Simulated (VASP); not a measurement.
# Sc (P6_3/mmc) in VASP: relaxation of cell and atoms with r2SCAN

Aim: the relaxation of cell and atoms of Sc with r2SCAN.

Everything below comes from runs of VASP 6.6.1. Logs are shortened: lines on timing, memory, paths and dates and some standing lists are left out, and cuts for length are marked.

### 1 The cell of the first run

Symmetry: P6_3/mmc, No. 194, hexagonal system. Conventional cell: a = 3.291 Å, b = 3.291 Å, c = 5.333 Å, α = 90.00°, β = 90.00°, γ = 120.00°. Within 4.3 Å of Sc (site symmetry -6m2) lie 12 Sc at 3.27 to 3.29 Å.

### 2 Relaxation of cell and atoms, r2SCAN

POSCAR reads:

```
Sc
1.0
    3.2912249500      0.0000000000      0.0000000000
   -1.6456124800      2.8502844200      0.0000000000
    0.0000000000      0.0000000000      5.3325723900
Sc
2
Direct
    0.3333333300      0.6666666700      0.2500000000
    0.6666666700      0.3333333300      0.7500000000
```

INCAR.step1 reads:

```
PREC     = Accurate       # precision mode
ENCUT    = 600            # plane-wave cutoff, eV
ISMEAR   = 0              # smearing method
SIGMA    = 0.1            # smearing width, eV
LREAL    = F              # projectors in reciprocal space
LASPH    = T              # aspherical terms in the spheres
NELM     = 60             # most SCF steps
GGA      = PE             # functional
ALGO     = Normal         # electronic algorithm
EDIFF    = 1E-4           # SCF threshold, eV
LWAVE    = T              # write WAVECAR
LCHARG   = F              # write CHGCAR
```

INCAR.step2 reads:

```
PREC     = Accurate       # precision mode
ENCUT    = 600            # plane-wave cutoff, eV
EDIFF    = 1E-6           # SCF threshold, eV
ISMEAR   = 0              # smearing method
SIGMA    = 0.1            # smearing width, eV
LREAL    = F              # projectors in reciprocal space
LASPH    = T              # aspherical terms in the spheres
NELM     = 60             # most SCF steps
ALGO     = Normal         # electronic algorithm
ISIF     = 3              # what is computed and relaxed
LWAVE    = F              # write WAVECAR
LCHARG   = F              # write CHGCAR
METAGGA  = R2SCAN         # meta-GGA
LMIXTAU  = T            
IBRION   = 2              # ionic algorithm
NSW      = 100            # ionic steps
EDIFFG   = -0.002         # ionic threshold
ISTART   = 1
```

KPOINTS reads:

```
regular mesh
0
Gamma
  12 12 8
```

Potentials or basis: VASP PAW PBE potentials, release 64 (Sc_sv).

On the command line:

```bash
> cat potpaw_PBE.64/Sc_sv/POTCAR > POTCAR
> cp INCAR.step1 INCAR
> mpirun -np 1 vasp_std > vasp.out
> cp INCAR.step2 INCAR
> mpirun -np 1 vasp_std > vasp.out
```

OUTCAR:

```text
PREC = Accurate
   ENCUT = 600
   EDIFF = 1E-6
   ISMEAR = 0
   LREAL = F
   LASPH = T
   NELM = 60
   ISIF = 3
   METAGGA = R2SCAN
   IBRION = 2
   NSW = 100
   EDIFFG = -0.002
   ISTART = 1

 ion  position               nearest neighbor table
   1  0.333  0.667  0.250-   2 3.27   2 3.27   2 3.27   2 3.27   2 3.27   2 3.27
   2  0.667  0.333  0.750-   1 3.27   1 3.27   1 3.27   1 3.27   1 3.27   1 3.27

  LATTYP: Found a hexagonal cell.
 ALAT       =     3.2912249500
 C/A-ratio  =     1.6202394157

  Lattice vectors:

 A1 = (   3.2912249500,   0.0000000000,   0.0000000000)
 A2 = (  -1.6456124800,   2.8502844200,   0.0000000000)
 A3 = (   0.0000000000,   0.0000000000,   5.3325723900)

Analysis of symmetry for initial positions (statically):
=====================================================================
 Subroutine PRICEL returns:
 Original cell was already a primitive cell.

 Routine SETGRP: Setting up the symmetry group for a
 hexagonal supercell.

 Subroutine GETGRP returns: Found 24 space group operations
 (whereof 12 operations were pure point group operations)
 out of a pool of 24 trial point group operations.

The static configuration has the point symmetry D_3d.
 The point group associated with its full space group is D_6h.

Analysis of symmetry for dynamics (positions and initial velocities):
=====================================================================
 Subroutine PRICEL returns:
 Original cell was already a primitive cell.

 Routine SETGRP: Setting up the symmetry group for a
 hexagonal supercell.

 Subroutine GETGRP returns: Found 24 space group operations
 (whereof 12 operations were pure point group operations)
 out of a pool of 24 trial point group operations.

The dynamic configuration has the point symmetry D_3d.
 The point group associated with its full space group is D_6h.

 Subroutine INISYM returns: Found 24 space group operations
 (whereof 12 operations are pure point group operations),
 and found     1 'primitive' translations

----------------------------------------------------------------------------------------

                                     Primitive cell

  volume of cell :      50.0245

  direct lattice vectors                    reciprocal lattice vectors
     3.291224950  0.000000000  0.000000000     0.303838241  0.175421091  0.000000000
    -1.645612480  2.850284420  0.000000000     0.000000000  0.350842180  0.000000000
     0.000000000  0.000000000  5.332572390     0.000000000  0.000000000  0.187526756

  length of vectors
     3.291224950  3.291224956  5.332572390     0.350842181  0.350842180  0.187526756

  position of ions in fractional coordinates (direct lattice)
     0.333333330  0.666666670  0.250000000
     0.666666670  0.333333330  0.750000000

  ion indices of the primitive-cell ions
   primitive index   ion index
                 1           1
                 2           2

----------------------------------------------------------------------------------------

 KPOINTS: regular mesh

Automatic generation of k-mesh.
 Grid dimensions read from file:
 generate k-points for:   12   12    8

 Generating k-lattice:

  Cartesian coordinates                     Fractional coordinates (reciprocal lattice)
     0.025319853  0.014618424  0.000000000     0.083333333  0.000000000  0.000000000
     0.000000000  0.029236848  0.000000000     0.000000000  0.083333333  0.000000000
     0.000000000  0.000000000  0.023440844     0.000000000  0.000000000  0.125000000

  Length of vectors
     0.029236848  0.029236848  0.023440844

  Shift w.r.t. Gamma in fractional coordinates (k-lattice)
     0.000000000  0.000000000  0.000000000

 Subroutine IBZKPT returns following result:
 ===========================================

 Found     95 irreducible k-points:

 Following reciprocal coordinates:
            Coordinates               Weight
  0.000000  0.000000  0.000000      1.000000
  0.083333  0.000000  0.000000      6.000000
  0.166667  0.000000  0.000000      6.000000
  0.250000  0.000000  0.000000      6.000000
  0.333333  0.000000  0.000000      6.000000
  0.416667  0.000000  0.000000      6.000000
[... 16 lines left out ...]
  0.250000  0.000000  0.125000     12.000000
  0.333333  0.000000  0.125000     12.000000
 [... further k-points ...]
   k-points           NKPTS =     95   k-points in BZ     NKDIM =     95   number of bands    NBANDS=     15
   number of dos      NEDOS =    301   number of ions     NIONS =      2
   total plane-waves  NPLWV =  37632
   dimension x,y,z NGX =    28 NGY =   28 NGZ =   48
   dimension x,y,z NGXF=    56 NGYF=   56 NGZF=   96
   ions per type =               2
   NGX,Y,Z   is equivalent  to a cutoff of  14.14, 14.14, 14.96 a.u.
   NGXF,Y,Z  is equivalent  to a cutoff of  28.29, 28.29, 29.93 a.u.
 SYSTEM =  unknown system
   PREC   = accura    normal or accurate (medium, high low for compatibility)
   ISTART =      1    job   : 0-new  1-cont  2-samecut
   ICHARG =      0    charge: 1-file 2-atom 10-const
   ISPIN  =      1    spin polarized calculation?
   LNONCOLLINEAR =      F non collinear calculations
   LSORBIT =      F    spin-orbit coupling
   LASPH  =      T    aspherical Exc in radial PAW
   ENCUT  =  600.0 eV  44.10 Ry    6.64 a.u.   6.57  6.57 10.65*2*pi/ulx,y,z
   NELM   =     60;   NELMIN=  2; NELMDL=  0     # of ELM steps
   EDIFF  = 0.1E-05   stopping-criterion for ELM
   LREAL  =      F    real-space projection
   EDIFFG = -.2E-02   stopping-criterion for IOM
   NSW    =    100    number of steps for IOM
   IBRION =      2    ionic relax: 0-MD 1-quasi-New 2-CG
   NFREE  =      1    steps in history (QN), initial steepest desc. (CG)
   ISIF   =      3    stress and relaxation
   ISYM   =      2    0-nonsym 1-usesym 2-fastsym
   POTIM  = 0.5000    time-step for ionic-motion
   TEBEG  =    0.0;   TEEND  =   0.0 temperature during run
   PSTRESS=    0.0 pullay stress
   NELECT =      22.0000    total number of electrons
   NUPDOWN=      -1.0000    fix difference up-down
   EMIN   =  10.00;   EMAX   =-10.00  energy-range for DOS
   EFERMI =   0.00;   METHOD = LEGACY
   ISMEAR =     0;   SIGMA  =   0.10  broadening in eV -4-tet -1-fermi 0-gaus
   EFERMI_NEDOS =   21; number of points for ismear=-14 and -15
   IALGO  =     38    algorithm
   IMIX   =      4    mixing-type and parameters
     AMIX     =   0.40;   BMIX     =  1.00
     AMIX_MAG =   1.60;   BMIX_MAG =  1.00
  volume/ion in A,a.u.               =      25.01       168.79
  Fermi-wavevector in a.u.,A,eV,Ry     =   1.244959  2.352630 21.087965  1.549922
  Thomas-Fermi vector in A             =   2.379202
   LORBIT       =      0    0 simple, 1 ext, 2 COOP (PROOUT), +10 PAW based schemes
   METAGGA = R2SCAN    functional components
   LHFCALC =     F    Hartree Fock is set to
   AEXX    =    0.0000 exact exchange contribution
   IVDW    =     0    specifies the selected vdW correction
   LEPSILON=     F    determine dielectric tensor
   LRPA    =     F    only Hartree local field effects (RPA)
 conjugate gradient relaxation of ions
 non-spin polarized calculation
 Gauss-broadening in eV      SIGMA  =   0.10
  energy-cutoff  :      600.00
  volume of cell :       50.02
 maximum number of plane-waves:      1707
 NGX is ok and might be reduce to    28

--------------------------------------- Ionic step        1  -------------------------------------------

 number of electron      21.9999998 magnetization

 Free energy of the ion-electron system (eV)
  ---------------------------------------------------
  ext. energy  EPLUGINS =         0.00000000
  ---------------------------------------------------
  free energy    TOTEN  =       -22.71082217 eV

  energy without entropy =      -22.68909190  energy(sigma->0) =      -22.69995704

------------------------ aborting loop because EDIFF is reached ----------------------------------------

  FORCE on cell =-STRESS in cart. coord.  units (eV):
  Direction    XX          YY          ZZ          XY          YZ          ZX
  --------------------------------------------------------------------------------------
  -------------------------------------------------------------------------------------
  Total        0.3377589      0.3377589     -0.5265621     -0.0000000      0.0000000      0.0000000
  in kB       10.8176979     10.8176979    -16.8646614     -0.0000000      0.0000000      0.0000000
  external PRESSURE =       1.5902448 kB  Pullay stress =       0.0000000 kB
[... 273 lines left out ...]
  energy  without entropy=      -22.7020368830  energy(sigma->0) =      -22.71213293

--------------------------------------- Ionic step        9  -------------------------------------------

 number of electron      22.0000000 magnetization

 Free energy of the ion-electron system (eV)
  ---------------------------------------------------
  ext. energy  EPLUGINS =         0.00000000
  ---------------------------------------------------
  free energy    TOTEN  =       -22.72223003 eV

  energy without entropy =      -22.70203578  energy(sigma->0) =      -22.71213290

 E-fermi :   3.6342     XC(G=0): -10.5426

 val. band max:        3.6316736633   @ k =   0.4167   0.0833   0.3750
 cond. band min:       3.6348863747   @ k =   0.4167   0.1667   0.3750
 fundamental gap:      0.0032127114
 Fermi energy:         3.6341669354

 k-point     1 :       0.0000    0.0000    0.0000
  band No.  band energies     occupation
      1     -47.9195      2.00000
      2     -47.8498      2.00000
      3     -25.7769      2.00000
      4     -25.4299      2.00000
      5     -25.4299      2.00000
      6     -25.3651      2.00000
      7     -25.3651      2.00000
      8     -25.3453      2.00000
      9      -1.8377      2.00000
     10       1.9581      2.00000
     11       4.0660      0.00000
     12       5.4243      0.00000
     13       5.4243      0.00000
     14       5.6946      0.00000
     15       5.8990      0.00000
[... 397 lines left out ...]
 k-point    24 :       0.3333    0.0000    0.1250
  band No.  band energies     occupation
      1     -47.8793      2.00000
      2     -47.8423      2.00000
      3     -25.6777      2.00000
      4     -25.5990      2.00000
      5     -25.5653      2.00000
      6     -25.4887      2.00000
      7     -25.4084      2.00000
      8     -25.3968      2.00000
      9       0.4492      2.00000
     10       2.8656      2.00000
     11       3.2590      2.00000
     12       3.7436      0.12155
     13       5.1476      0.00000
     14       5.3988      0.00000
     15       5.4307      0.00000

 [... further k-points ...]

------------------------ aborting loop because EDIFF is reached ----------------------------------------

  FORCE on cell =-STRESS in cart. coord.  units (eV):
  Direction    XX          YY          ZZ          XY          YZ          ZX
  --------------------------------------------------------------------------------------
  -------------------------------------------------------------------------------------
  Total       -0.0009251     -0.0009251     -0.0005840      0.0000000      0.0000000      0.0000000
  in kB       -0.0296425     -0.0296425     -0.0187116      0.0000000      0.0000000      0.0000000
  external PRESSURE =      -0.0259989 kB  Pullay stress =       0.0000000 kB
[... 17 lines left out ...]
  FREE ENERGIE OF THE ION-ELECTRON SYSTEM (eV)
  ---------------------------------------------------
  free  energy   TOTEN  =       -22.7222300307 eV

  energy  without entropy=      -22.7020357766  energy(sigma->0) =      -22.71213290

 reached required accuracy - stopping structural energy minimisation
```

Wall time 18 min (1 thread of AMD EPYC 9R45 (Zen 5), shared host); peak memory 0.22 GiB.

What came out:

```
Free energy                           : -22.7222 eV
Relaxed volume                        : 25.00 Å³/atom
Relaxed cell                          : a = 3.333 Å, b = 3.333 Å, c = 5.196 Å, α = 90.00°, β = 90.00°, γ = 120.00°
Space group after relaxing (to 0.1 Å) : P6_3/mmc (No. 194)
Energy gained by relaxing             : 5.7 meV/atom
Ionic steps                           : 9
Pressure after relaxing               : 0.0 GPa
Band gap on the k mesh                : zero (bands 11 and 12 overlap by 1.56 eV)
```

The path:
| step | energy change (eV) | largest force (eV/Å) | pressure (GPa) | volume (Å³) |
| --- | --- | --- | --- | --- |
| 1 | 0.0000 | 0.0000 | 0.16 | 50.02 |
| 2 | -0.0088 | 0.0000 | -0.14 | 50.20 |
| 3 | -0.0110 | 0.0000 | -0.36 | 50.33 |
| 4 | -0.0110 | 0.0000 | -0.34 | 50.32 |
| 5 | -0.0114 | 0.0000 | 0.12 | 49.89 |
| 6 | -0.0114 | 0.0000 | 0.02 | 50.00 |
| 7 | -0.0114 | 0.0000 | -0.01 | 50.01 |
| 8 | -0.0114 | 0.0000 | -0.02 | 50.01 |
| 9 | -0.0114 | 0.0000 | 0.00 | 50.00 |

Final structure:
```yaml
crystal:
  lattice:
    - [3.33344, 0.00000, 0.00000]
    - [-1.66672, 2.88685, 0.00000]
    - [0.00000, 0.00000, 5.19623]
  atoms:
    - { symbol: Sc, position: [0.33333, 0.66667, 0.25000] }
    - { symbol: Sc, position: [0.66667, 0.33333, 0.75000] }
```

Levels at points of the mesh, in eV from the Fermi level:
```
           k point  band 9  band 10  band 11  band 12  band 13  band 14
(0.00, 0.00, 0.00)   -5.47    -1.68     0.43     1.79     1.79     2.06
(0.50, 0.00, 0.00)   -1.71    -1.12    -0.65    -0.42     1.40     1.54
(0.00, 0.00, 0.50)   -3.86    -3.86     1.09     1.09     1.71     1.71
(0.50, 0.00, 0.50)   -1.50    -1.50     0.04     0.04     1.30     1.30
```

Caveat: the PAW data sets were made with another functional, which shifts forces and pressure a little.
